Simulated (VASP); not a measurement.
Here is a VASP 6.6.1 calculation.

INCAR

```
SYSTEM = Hf
PREC = Accurate
ENCUT = 520
EDIFF = 1E-7
ISMEAR = -1
SIGMA = 0.1
LREAL = .FALSE.
LASPH = .TRUE.
NELM = 100
ALGO = Normal
ISIF = 2
LWAVE = .FALSE.
LCHARG = .TRUE.
LELF = .TRUE.
LVHAR = .TRUE.
NBANDS = 17
```

The input KPOINTS:

```
Automatic mesh
0
G
  19 19 11
  0 0 0
```

POSCAR

```
Hf
1.0
    2.9883103283      0.0000000000      0.0000000000
   -1.4941551641      2.5879526587      0.0000000000
    0.0000000000      0.0000000000      4.7411553234
Hf
2
Direct
    0.3333333333      0.6666666667      0.2500000000
    0.6666666667      0.3333333333      0.7500000000
```

Potentials or basis: VASP PAW LDA potentials, release 64 (Hf_pv).

Command:

```console
$ cat potpaw_LDA.64/Hf_pv/POTCAR > POTCAR
$ mpirun -np 1 vasp_std > vasp.out
```

(1) Estimate the band gap on the k mesh.

(2) Predict the pressure.

Answers

(1) zero (bands 10 and 11 overlap by 1.55 eV).

(2) 19.3 GPa.

Caveat: the cell stands under pressure; spin-orbit coupling is left out, which moves the levels of the heavy elements.

The LDA single point behind this (2 atoms in its input) took 47 s of wall time on one MPI rank of Intel Xeon 6975P-C (Granite Rapids). The host was shared, so the time is rough.
